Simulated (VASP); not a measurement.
Input of a VASP 6.6.1 run:

INCAR

```
SYSTEM = CdTe
PREC = Accurate ; ENCUT = 400
EDIFF = 1E-6 ; ISMEAR = -1
SIGMA = 0.02 ; LREAL = .FALSE.
LASPH = .TRUE. ; NELM = 120
ALGO = Normal ; ISIF = 2
LWAVE = .FALSE. ; LCHARG = .TRUE.
LDIPOL = .TRUE. ; IDIPOL = 3
DIPOL = 0.5 0.5 0.333 ; GGA = CA
LELF = .TRUE. ; LVHAR = .TRUE.
LVACPOTAV = .TRUE. ; NBANDS = 16
GGA_COMPAT = .FALSE. ; NELMDL = -8
```

File KPOINTS:

```
regular mesh
0
G
  6 6 1
  0 0 0
```

POSCAR

```
CdTe
1.0
    4.5859397193      0.0000000000      0.0000000000
   -2.2929698597      3.9715402972      0.0000000000
    0.0000000000      0.0000000000     24.6000000000
Cd Te
1 1
Direct
    0.3333333333      0.6666666667      0.3240343657
    0.6666666667      0.3333333333      0.3426323010
```

Potentials or basis: VASP PAW LDA potentials, release 64 (Cd, Te).

The run is started by

```bash
$ cat potpaw_LDA.64/Cd/POTCAR potpaw_LDA.64/Te/POTCAR > POTCAR
$ mpirun -np 1 vasp_std > vasp.out
```

Question: Estimate the largest force.

Answer: 0.013 eV/Å.

Question: Predict the band gap on the k mesh.

Answer: 1.25 eV.

Forces on the atoms (eV/Å):
```
Cd   0.000  0.000 -0.013
Te   0.000  0.000  0.013
```

Caveat: spin-orbit coupling is left out, which moves the levels of the heavy elements.

Time and hardware: the LDA single point behind this (2 atoms in its input) took 54 s of wall time on one MPI rank of Intel Xeon 8481C. The host was shared, so the time is rough.
